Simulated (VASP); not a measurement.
Set up this calculation in VASP 6.6.1, as the native input.

```yaml
Task: single point
Functional: LDA
Potentials_or_basis: VASP PAW LDA potentials, release 64 (Si)
Cutoff: 500 eV
k_mesh: 10 × 6 × 6
Occupations: gaussian, width 0.03 eV
Spin: no spin polarisation
Dipole_correction: no
Further_INCAR_settings: ALGO = Normal; EDIFF = 1e-06; NBANDS = 26
```

The structure of Si lies in POSCAR:

```
Si
1.0
   -3.8019755419      0.0000000000      0.0000000000
    0.0000000000      0.0000000000     -6.2891200223
    0.0000000000     -6.5852148077      0.0000000000
Si
8
Direct
    0.4934244711      0.9369667109      0.1666666667
    1.0065755289      0.9369667109      0.6666666667
    0.9934244711      0.4369667109      0.3333333333
    0.5065755289      0.4369667109      0.8333333333
    0.5065755289      0.5630332891      0.1666666667
    0.9934244711      0.5630332891      0.6666666667
    1.0065755289      0.0630332891      0.3333333333
    0.4934244711      0.0630332891      0.8333333333
```

This cell differs from its parent crystal: atoms displaced along a vibrational mode.

These files were run (other wordings do the same):

INCAR

```
SYSTEM = Si
PREC     = Accurate       ! precision mode
ENCUT    = 500            ! plane-wave cutoff, eV
EDIFF    = 1E-6           ! SCF threshold, eV
ISMEAR   = 0              ! smearing method
SIGMA    = 0.03           ! smearing width, eV
LREAL    = .False.        ! projectors in reciprocal space
LASPH    = .True.         ! aspherical terms in the spheres
NELM     = 120            ! most SCF steps
ALGO     = Normal         ! electronic algorithm
ISIF     = 2              ! what is computed and relaxed
LWAVE    = .False.        ! write WAVECAR
LCHARG   = .False.        ! write CHGCAR
NBANDS   = 26             ! bands
GGA_COMPAT= .False.
```

KPOINTS

```
Automatic mesh
0
Gamma
  10 6 6
  0 0 0
```

Potentials or basis: VASP PAW LDA potentials, release 64 (Si).

Run with:

```bash
$ cat potpaw_LDA.64/Si/POTCAR > POTCAR
$ mpirun -np 1 vasp_std > vasp.out
```

Results of the run:

| Item | Value |
| --- | --- |
| Pressure | 0.2 GPa |
| Largest force | 0.611 eV/Å |
| Band gap on the k mesh | 0.25 eV |

Caveat: the cell differs from its parent crystal (atoms displaced along a vibrational mode).

Run time: 4.8 min on 1 thread of Oxide Virtual Turin-like Processor (shared host), peak memory 0.32 GiB.
